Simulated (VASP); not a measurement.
# Zn in VASP: further runs, part 3 of 3

VASP 6.6.1. Earlier steps stand in the parts before.

### Step 5. Single point, PBE (atom 1 (Zn) moved by [0.0, 0.0, 0.08] A)

INCAR

```
SYSTEM = Zn
ALGO = Normal ; EDIFF = 1E-7
ENCUT = 520 ; GGA = PE
ISIF = 2 ; ISMEAR = -1
LASPH = .TRUE. ; LCHARG = .FALSE.
LREAL = .FALSE. ; LWAVE = .FALSE.
NBANDS = 19 ; NELM = 60
PREC = Accurate ; SIGMA = 0.05
```

KPOINTS

```
k-points
0
G
  11 11 11
  0 0 0
```

POSCAR

```
Zn
1.0
    0.0000000000      2.9088992051      2.9088992051
    2.9088992051      0.0000000000      2.9088992051
    2.9088992051      2.9088992051      0.0000000000
Zn
2
Direct
    0.0137509062      0.0137509062     -0.0137509062
    0.2500000000      0.2500000000      0.2500000000
```

Potentials or basis: VASP PAW PBE potentials, release 64 (Zn).

The run is started by

```
cat potpaw_PBE.64/Zn/POTCAR > POTCAR
mpirun -np 1 vasp_std > vasp.out
```

OUTCAR:

```text
SYSTEM = Zn
   EDIFF = 1E-7
   ENCUT = 520
   GGA = PE
   ISIF = 2
   ISMEAR = -1
   LASPH = .TRUE.
   LREAL = .FALSE.
   NELM = 60
   PREC = Accurate

 ion  position               nearest neighbor table
   1  0.014  0.014  0.986-   2 2.47   2 2.47   2 2.57   2 2.57
   2  0.250  0.250  0.250-   1 2.47   1 2.47   1 2.57   1 2.57

  LATTYP: Found a face centered cubic cell.
 ALAT       =     5.8177984102

  Lattice vectors:

 A1 = (   0.0000000000,   2.9088992051,   2.9088992051)
 A2 = (   2.9088992051,   0.0000000000,   2.9088992051)
 A3 = (   2.9088992051,   2.9088992051,   0.0000000000)

Analysis of symmetry for initial positions (statically):
=====================================================================
 Subroutine PRICEL returns:
 Original cell was already a primitive cell.

 Routine SETGRP: Setting up the symmetry group for a
 face centered cubic supercell.

 Subroutine GETGRP returns: Found  8 space group operations
 (whereof  4 operations were pure point group operations)
 out of a pool of 48 trial point group operations.

The static configuration has the point symmetry C_2v.
 The point group associated with its full space group is D_2h.

Analysis of symmetry for dynamics (positions and initial velocities):
=====================================================================
 Subroutine PRICEL returns:
 Original cell was already a primitive cell.

 Routine SETGRP: Setting up the symmetry group for a
 face centered cubic supercell.

 Subroutine GETGRP returns: Found  8 space group operations
 (whereof  4 operations were pure point group operations)
 out of a pool of 48 trial point group operations.

The dynamic configuration has the point symmetry C_2v.
 The point group associated with its full space group is D_2h.

 Subroutine INISYM returns: Found  8 space group operations
 (whereof  4 operations are pure point group operations),
 and found     1 'primitive' translations

----------------------------------------------------------------------------------------

                                     Primitive cell

  volume of cell :      49.2284

  direct lattice vectors                    reciprocal lattice vectors
     0.000000000  2.908899205  2.908899205    -0.171886327  0.171886327  0.171886327
     2.908899205  0.000000000  2.908899205     0.171886327 -0.171886327  0.171886327
     2.908899205  2.908899205  0.000000000     0.171886327  0.171886327 -0.171886327

  length of vectors
     4.113804707  4.113804707  4.113804707     0.297715852  0.297715852  0.297715852

  position of ions in fractional coordinates (direct lattice)
     0.013750906  0.013750906  0.986249094
     0.250000000  0.250000000  0.250000000

  ion indices of the primitive-cell ions
   primitive index   ion index
                 1           1
                 2           2

----------------------------------------------------------------------------------------

 KPOINTS: k-points

Automatic generation of k-mesh.
 Grid dimensions read from file:
 generate k-points for:   11   11   11

 Generating k-lattice:

  Cartesian coordinates                     Fractional coordinates (reciprocal lattice)
    -0.015626030  0.015626030  0.015626030     0.090909091  0.000000000  0.000000000
     0.015626030 -0.015626030  0.015626030     0.000000000  0.090909091  0.000000000
     0.015626030  0.015626030 -0.015626030     0.000000000  0.000000000  0.090909091

  Length of vectors
     0.027065077  0.027065077  0.027065077

  Shift w.r.t. Gamma in fractional coordinates (k-lattice)
     0.000000000  0.000000000  0.000000000

 Subroutine IBZKPT returns following result:
 ===========================================

 Found    216 irreducible k-points:

 Following reciprocal coordinates:
            Coordinates               Weight
  0.000000  0.000000  0.000000      1.000000
  0.090909  0.000000  0.000000      4.000000
  0.000000  0.000000  0.090909      4.000000
  0.181818  0.000000  0.000000      4.000000
  0.000000  0.000000  0.181818      4.000000
  0.272727  0.000000  0.000000      4.000000
[... 16 lines left out ...]
  0.000000  0.363636  0.090909      8.000000
  0.090909  0.000000  0.363636      8.000000
 [... further k-points ...]
   k-points           NKPTS =    216   k-points in BZ     NKDIM =    216   number of bands    NBANDS=     19
   number of dos      NEDOS =    301   number of ions     NIONS =      2
   total plane-waves  NPLWV =  32768
   dimension x,y,z NGX =    32 NGY =   32 NGZ =   32
   dimension x,y,z NGXF=    64 NGYF=   64 NGZF=   64
   ions per type =               2
   NGX,Y,Z   is equivalent  to a cutoff of  12.93, 12.93, 12.93 a.u.
   NGXF,Y,Z  is equivalent  to a cutoff of  25.86, 25.86, 25.86 a.u.
 SYSTEM =  Zn
   PREC   = accura    normal or accurate (medium, high low for compatibility)
   ISTART =      0    job   : 0-new  1-cont  2-samecut
   ICHARG =      2    charge: 1-file 2-atom 10-const
   ISPIN  =      1    spin polarized calculation?
   LNONCOLLINEAR =      F non collinear calculations
   LSORBIT =      F    spin-orbit coupling
   LASPH  =      T    aspherical Exc in radial PAW
   ENCUT  =  520.0 eV  38.22 Ry    6.18 a.u.   7.65  7.65  7.65*2*pi/ulx,y,z
   NELM   =     60;   NELMIN=  2; NELMDL= -5     # of ELM steps
   EDIFF  = 0.1E-06   stopping-criterion for ELM
   LREAL  =      F    real-space projection
   EDIFFG = 0.1E-05   stopping-criterion for IOM
   NSW    =      0    number of steps for IOM
   IBRION =     -1    ionic relax: 0-MD 1-quasi-New 2-CG
   NFREE  =      0    steps in history (QN), initial steepest desc. (CG)
   ISIF   =      2    stress and relaxation
   ISYM   =      2    0-nonsym 1-usesym 2-fastsym
   POTIM  = 0.5000    time-step for ionic-motion
   TEBEG  =    0.0;   TEEND  =   0.0 temperature during run
   PSTRESS=    0.0 pullay stress
   NELECT =      24.0000    total number of electrons
   NUPDOWN=      -1.0000    fix difference up-down
   EMIN   =  10.00;   EMAX   =-10.00  energy-range for DOS
   EFERMI =   0.00;   METHOD = LEGACY
   ISMEAR =    -1;   SIGMA  =   0.05  broadening in eV -4-tet -1-fermi 0-gaus
   EFERMI_NEDOS =   21; number of points for ismear=-14 and -15
   IALGO  =     38    algorithm
   IMIX   =      4    mixing-type and parameters
     AMIX     =   0.40;   BMIX     =  1.00
     AMIX_MAG =   1.60;   BMIX_MAG =  1.00
  volume/ion in A,a.u.               =      24.61       166.10
  Fermi-wavevector in a.u.,A,eV,Ry     =   1.288467  2.434849 22.587668  1.660147
  Thomas-Fermi vector in A             =   2.420419
   LORBIT       =      0    0 simple, 1 ext, 2 COOP (PROOUT), +10 PAW based schemes
   GGA     = PE    functional components
   LHFCALC =     F    Hartree Fock is set to
   AEXX    =    0.0000 exact exchange contribution
   IVDW    =     0    specifies the selected vdW correction
   LEPSILON=     F    determine dielectric tensor
   LRPA    =     F    only Hartree local field effects (RPA)
 non-spin polarized calculation
  energy-cutoff  :      520.00
  volume of cell :       49.23
 maximum number of plane-waves:      1363
   NGX = 15   NGY = 15   NGZ = 15

 number of electron      24.0000012 magnetization

 Free energy of the ion-electron system (eV)
  ---------------------------------------------------
  ext. energy  EPLUGINS =         0.00000000
  ---------------------------------------------------
  free energy    TOTEN  =        -1.27509004 eV

  energy without entropy =       -1.26783735  energy(sigma->0) =       -1.27146370

 E-fermi :   0.3021     XC(G=0):  -8.9587

 val. band max:        0.2959632268   @ k =   0.0000   0.0000   0.2727
 cond. band min:       0.3021910019   @ k =   0.0000  -0.4545   0.2727
 fundamental gap:      0.0062277750
 Fermi energy:         0.3020806358

 k-point     1 :       0.0000    0.0000    0.0000
  band No.  band energies     occupation
      1      -7.3319      2.00000
      2      -7.2629      2.00000
      3      -7.2171      2.00000
      4      -7.2070      2.00000
      5      -7.1999      2.00000
      6      -7.1700      2.00000
[... 11 lines left out ...]
     18       7.3569      0.00000
     19       9.2572      0.00000

 k-point     2 :       0.0909    0.0000    0.0000
  band No.  band energies     occupation
      1      -7.3102      2.00000
      2      -7.2794      2.00000
      3      -7.2217      2.00000
      4      -7.1852      2.00000
      5      -7.1833      2.00000
      6      -7.1098      2.00000
[... 476 lines left out ...]
 k-point    24 :       0.0909    0.0000    0.3636
  band No.  band energies     occupation
      1      -7.3283      2.00000
      2      -7.2930      2.00000
      3      -7.2716      2.00000
      4      -7.0907      2.00000
      5      -7.0480      2.00000
      6      -6.8969      2.00000
[... 11 lines left out ...]
     18       9.7407      0.00000
     19      11.0310      0.00000

 [... further k-points ...]
[... 5 lines left out ...]
  --------------------------------------------------------------------------------------
  -------------------------------------------------------------------------------------
  Total        0.0954924      0.0954924      0.0523378      0.4522216      0.0000000      0.0000000
  in kB        3.1078745      3.1078745      1.7033750     14.7179006      0.0000000      0.0000000
  external PRESSURE =       2.6397080 kB  Pullay stress =       0.0000000 kB

 VOLUME and BASIS-vectors are now :
 -----------------------------------------------------------------------------
  energy-cutoff  :      520.00
  volume of cell :       49.23
      direct lattice vectors                 reciprocal lattice vectors
     0.000000000  2.908899205  2.908899205    -0.171886327  0.171886327  0.171886327
     2.908899205  0.000000000  2.908899205     0.171886327 -0.171886327  0.171886327
     2.908899205  2.908899205  0.000000000     0.171886327  0.171886327 -0.171886327

 POSITION                                       TOTAL-FORCE (eV/Angst)
 -----------------------------------------------------------------------------------
      2.90890      2.90890      0.08000         0.000000      0.000000     -0.235990
      1.45445      1.45445      1.45445        -0.000000     -0.000000      0.235990
 -----------------------------------------------------------------------------------
    total drift:                                0.000002      0.000002     -0.000119

  FREE ENERGIE OF THE ION-ELECTRON SYSTEM (eV)
  ---------------------------------------------------
  free  energy   TOTEN  =        -1.2750900412 eV

  energy  without entropy=       -1.2678373534  energy(sigma->0) =       -1.27146370
```

OSZICAR:

```text
N       E                     dE             d eps       ncg     rms          rms(c)
DAV:   1     0.118745316104E+03    0.11875E+03   -0.12313E+04  8208   0.172E+03
DAV:   2     0.478862815728E+01   -0.11396E+03   -0.11129E+03  8226   0.288E+02
DAV:   3    -0.132903583440E+01   -0.61177E+01   -0.60986E+01  9119   0.736E+01
DAV:   4    -0.138006615770E+01   -0.51030E-01   -0.51019E-01  8986   0.754E+00
DAV:   5    -0.138015716688E+01   -0.91009E-04   -0.91009E-04  8982   0.271E-01    0.227E+00
DAV:   6    -0.127971835657E+01    0.10044E+00   -0.46816E-01  9797   0.123E+01    0.171E+00
DAV:   7    -0.127643858481E+01    0.32798E-02   -0.17175E-02  8877   0.185E+00    0.855E-01
DAV:   8    -0.127503028281E+01    0.14083E-02   -0.28322E-03  8833   0.438E-01    0.435E-02
DAV:   9    -0.127508691891E+01   -0.56636E-04   -0.18221E-04  9186   0.115E-01    0.390E-02
DAV:  10    -0.127508991462E+01   -0.29957E-05   -0.21499E-05  8792   0.404E-02    0.121E-02
DAV:  11    -0.127509002717E+01   -0.11255E-06   -0.10815E-06  8348   0.757E-03    0.282E-03
DAV:  12    -0.127509004116E+01   -0.13991E-07   -0.23508E-07  7263   0.339E-03
   1 F= -.12750900E+01 E0= -.12714637E+01  d E =-.725269E-02
```

stdout:

```text
POSCAR found type information on POSCAR Zn
 POSCAR found :  1 types and       2 ions
 scaLAPACK will be used
 LDA part: xc-table for (Slater+PW92), standard interpolation
 POSCAR, INCAR and KPOINTS ok, starting setup
 FFT: planning ... GRIDC
 FFT: planning ... GRID_SOFT
 FFT: planning ... GRID
 WAVECAR not read
 entering main loop
```

Run time: 1.7 min. Hardware: 1 thread of Intel Xeon 6975P-C, shared host; peak memory 0.29 GiB.

Results:

* Free energy: -1.2751 eV
* Pressure: 0.3 GPa
* Largest force: 0.236 eV/Å
* Band gap on the k mesh: zero (band 12 reaches 5.26 eV, above the bottom of band 13 at -0.40 eV)

Forces on the atoms (eV/Å):
```
Zn   0.000  0.000 -0.236
Zn   0.000  0.000  0.236
```

Caveat: the cell differs from its parent crystal (atom 1 (Zn) moved by [0.0, 0.0, 0.08] A).

### Step 6. Overview

| cell | gap on the mesh (eV) | pressure (GPa) |
| --- | --- | --- |
| a = 4.114 Å, angles 60.0°, 2 atoms | none | 0.3 |
| a = 4.124, b = 4.124, c = 4.093 Å, angles 60.2, 60.2, 59.5°, 2 atoms | none | 0.2 |
| a = 4.094, b = 4.094, c = 4.156 Å, angles 59.5, 59.5, 61.0°, 2 atoms | none | 0.1 |

Alike in all rows: task single point; level PBE; potentials or basis VASP PAW PBE potentials, release 64 (Zn); no spin polarisation; k mesh 11 × 11 × 11; cutoff (eV) 520; smearing fermi-dirac 0.05 eV.

Total energies depend on the potentials used, so only differences within one code and one set of settings carry meaning.
